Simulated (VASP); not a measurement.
# AlGa3N4 (Cmm2) in VASP: a series of runs, part 2 of 2

VASP 6.6.1. Earlier steps stand in the parts before.

**6. Single point, LDA (atom 2 (Ga) moved +0.037 Å along Cartesian [0 0 1])**

File INCAR:

```
SYSTEM = AlGa3N4
PREC = Accurate ; ENCUT = 520
EDIFF = 1E-6 ; ISMEAR = 0
SIGMA = 0.05 ; LREAL = .False.
LASPH = .True. ; NELM = 60
ALGO = Normal ; ISIF = 2
LWAVE = .False. ; LCHARG = .True.
GGA = CA ; LELF = .True.
LVHAR = .True. ; NBANDS = 41
```

File KPOINTS:

```
Automatic mesh
0
Gamma
  6 6 6
  0 0 0
```

File POSCAR:

```
AlGa3N4
1.0
    4.4716853600      0.0000000000      0.0000000000
    0.0000000000      4.4716853600      0.0000000000
    0.0000000000      0.0000000000      4.4716853600
Al Ga N
1 3 4
Direct
    0.0000000000      0.0000000000      0.0000000000
    0.5000000000      0.5000000000      0.0083860999
    0.5000000000      0.0000000000      0.5000000000
    0.0000000000      0.5000000000      0.5000000000
    0.7557144200      0.7557144200      0.2442855800
    0.7557144200      0.2442855800      0.7557144200
    0.2442855800      0.7557144200      0.7557144200
    0.2442855800      0.2442855800      0.2442855800
```

Potentials or basis: VASP PAW LDA potentials, release 64 (Al, Ga_d, N).

Command:

```sh
$ cat potpaw_LDA.64/Al/POTCAR potpaw_LDA.64/Ga_d/POTCAR potpaw_LDA.64/N/POTCAR > POTCAR
$ mpirun -np 1 vasp_std > vasp.out
```

Run time: 2.9 min. Hardware: 1 thread of Intel Xeon Platinum 8488C (Sapphire Rapids), shared host; peak memory 0.27 GiB.

It converged, with:

- Free energy: -58.1529 eV
- Pressure: -4.8 GPa
- Largest force: 0.637 eV/Å
- Band gap on the k mesh: 2.34 eV

Forces in eV/Å, atoms in the order of the input:
```
Al   0.000  0.000 -0.115
Ga   0.000  0.000 -0.637
Ga   0.000  0.000  0.168
Ga   0.000  0.000  0.168
N   -0.004 -0.004  0.194
N   -0.155  0.155  0.015
N    0.155 -0.155  0.015
N    0.004  0.004  0.194
```

Stress tensor (GPa, compression positive):
```
-4.79  0.48  0.00
 0.48 -4.79  0.00
 0.00  0.00 -4.86
```

Levels at points of the mesh, in eV from the valence-band top:
| k point | band 27 | band 28 | band 29 | band 30 | band 31 | band 32 | band 33 | band 34 | band 35 | band 36 |
| --- | --- | --- | --- | --- | --- | --- | --- | --- | --- | --- |
| (0.00, 0.00, 0.00) | -2.46 | -2.44 | -0.03 | -0.02 | 0.00 | 2.34 | 3.26 | 3.36 | 3.45 | 6.31 |
| (0.50, 0.00, 0.00) | -2.82 | -1.49 | -1.49 | -1.21 | -1.21 | 4.83 | 4.93 | 6.13 | 6.13 | 7.53 |
| (0.00, 0.00, 0.50) | -2.83 | -1.57 | -1.42 | -1.24 | -1.16 | 4.81 | 4.96 | 6.06 | 6.18 | 7.53 |
| (0.50, 0.50, 0.00) | -3.06 | -1.05 | -1.01 | -0.87 | -0.62 | 6.54 | 6.74 | 6.74 | 7.19 | 7.24 |
| (0.00, 0.50, 0.50) | -3.01 | -1.00 | -0.96 | -0.95 | -0.62 | 6.54 | 6.74 | 6.75 | 7.19 | 7.22 |
| (0.50, 0.50, 0.50) | -0.78 | -0.75 | -0.75 | -0.67 | -0.64 | 4.86 | 4.86 | 4.87 | 6.13 | 8.79 |

Caveat: the cell differs from its parent crystal (atom 2 (Ga) moved +0.037 Å along Cartesian [0 0 1]); the cell stands under tension.

**7. Single point, LDA (atom 2 (Ga) moved +0.013 Å along Cartesian [0 0 1])**

File INCAR:

```
SYSTEM = AlGa3N4
PREC = Accurate
ENCUT = 520
EDIFF = 1E-6
ISMEAR = 0
SIGMA = 0.05
LREAL = .False.
LASPH = .True.
NELM = 100
ALGO = Normal
ISIF = 2
LWAVE = .False.
LCHARG = .False.
NBANDS = 41
```

KPOINTS is that of step 6.

POSCAR, as its differences from that of step 6:

```diff
@@ -9,3 +9,3 @@
     0.0000000000      0.0000000000      0.0000000000
-    0.5000000000      0.5000000000      0.0083860999
+    0.5000000000      0.5000000000      0.0027953666
     0.5000000000      0.0000000000      0.5000000000
```

Potentials or basis: VASP PAW LDA potentials, release 64 (Al, Ga_d, N).

Command:

```sh
$ cat potpaw_LDA.64/Al/POTCAR potpaw_LDA.64/Ga_d/POTCAR potpaw_LDA.64/N/POTCAR > POTCAR
$ mpirun -np 1 vasp_std > vasp.out
```

OUTCAR:

```text
SYSTEM = AlGa3N4
   PREC = Accurate
   ENCUT = 520
   EDIFF = 1E-6
   ISMEAR = 0
   LREAL = .False.
   LASPH = .True.
   NELM = 100
   ISIF = 2

 ion  position               nearest neighbor table
   1  0.000  0.000  0.000-   5 1.89   6 1.89   7 1.89   8 1.89
   2  0.500  0.500  0.003-   5 1.94   8 1.94   7 1.96   6 1.96
   3  0.500  0.000  0.500-   5 1.95   6 1.95   7 1.95   8 1.95
   4  0.000  0.500  0.500-   5 1.95   6 1.95   7 1.95   8 1.95
   5  0.756  0.756  0.244-   1 1.89   2 1.94   3 1.95   4 1.95
   6  0.756  0.244  0.756-   1 1.89   3 1.95   4 1.95   2 1.96
   7  0.244  0.756  0.756-   1 1.89   3 1.95   4 1.95   2 1.96
   8  0.244  0.244  0.244-   1 1.89   2 1.94   3 1.95   4 1.95

  LATTYP: Found a simple cubic cell.
 ALAT       =     4.4716853600

[... 1265 lines left out ...]
  in kB      -49.3444238    -49.3444238    -49.4328230      1.6057536      0.0000000      0.0000000
  external PRESSURE =     -49.3738902 kB  Pullay stress =       0.0000000 kB

 VOLUME and BASIS-vectors are now :
 -----------------------------------------------------------------------------
  energy-cutoff  :      520.00
  volume of cell :       89.42
      direct lattice vectors                 reciprocal lattice vectors
     4.471685360  0.000000000  0.000000000     0.223629330  0.000000000  0.000000000
     0.000000000  4.471685360  0.000000000     0.000000000  0.223629330  0.000000000
     0.000000000  0.000000000  4.471685360     0.000000000  0.000000000  0.223629330

 POSITION                                       TOTAL-FORCE (eV/Angst)
 -----------------------------------------------------------------------------------
      0.00000      0.00000      0.00000         0.000000      0.000000     -0.038510
      2.23584      2.23584      0.01250         0.000000      0.000000     -0.212343
      2.23584      0.00000      2.23584         0.000000      0.000000      0.055884
      0.00000      2.23584      2.23584         0.000000      0.000000      0.055884
      3.37932      3.37932      1.09237        -0.059660     -0.059660      0.120547
      3.37932      1.09237      3.37932        -0.109913      0.109913     -0.051005
      1.09237      3.37932      3.37932         0.109913     -0.109913     -0.051005
      1.09237      1.09237      1.09237         0.059660      0.059660      0.120547
 -----------------------------------------------------------------------------------
    total drift:                               -0.000000     -0.000000      0.000217

  FREE ENERGIE OF THE ION-ELECTRON SYSTEM (eV)
  ---------------------------------------------------
  free  energy   TOTEN  =       -58.1634737984 eV

  energy  without entropy=      -58.1634737984  energy(sigma->0) =      -58.16347380
```

It took 2.3 min on 1 thread of Intel Xeon Platinum 8488C (Sapphire Rapids), shared host; peak memory 0.27 GiB.

What came out:

| Property | Result |
| --- | --- |
| Free energy | -58.1635 eV |
| Pressure | -4.9 GPa |
| Largest force | 0.212 eV/Å |
| Band gap on the k mesh | 2.36 eV |

Forces in eV/Å, atoms in the order of the input:
```
Al   0.000  0.000 -0.039
Ga   0.000  0.000 -0.212
Ga   0.000  0.000  0.056
Ga   0.000  0.000  0.056
N   -0.060 -0.060  0.121
N   -0.110  0.110 -0.051
N    0.110 -0.110 -0.051
N    0.060  0.060  0.121
```

Caveat: the cell differs from its parent crystal (atom 2 (Ga) moved +0.013 Å along Cartesian [0 0 1]); the cell stands under tension.

**8. Overview**

```csv
cell,gap on the mesh (eV),pressure (GPa),largest force (eV/Å)
"as given, atomic positions A",2.33,-4.8,0.85
"as given, atomic positions B",2.35,-4.9,0.42
"as given, atomic positions C",2.30,-4.7,1.48
"as given, atomic positions D",2.32,-4.8,1.06
"as given, atomic positions E",2.34,-4.8,0.64
"as given, atomic positions F",2.36,-4.9,0.21
```

Alike in all rows: task single point; level LDA; potentials or basis VASP PAW LDA potentials, release 64 (Al, Ga_d, N); no spin polarisation; k mesh 6 × 6 × 6; cutoff (eV) 520; smearing gaussian 0.05 eV.

Caveats: the cell stands under tension; forces of over 1 eV/Å act on the atoms, so gaps and moduli don't describe the material at rest (at least some runs).

Absolute energies hang on the potentials; compare differences alone.
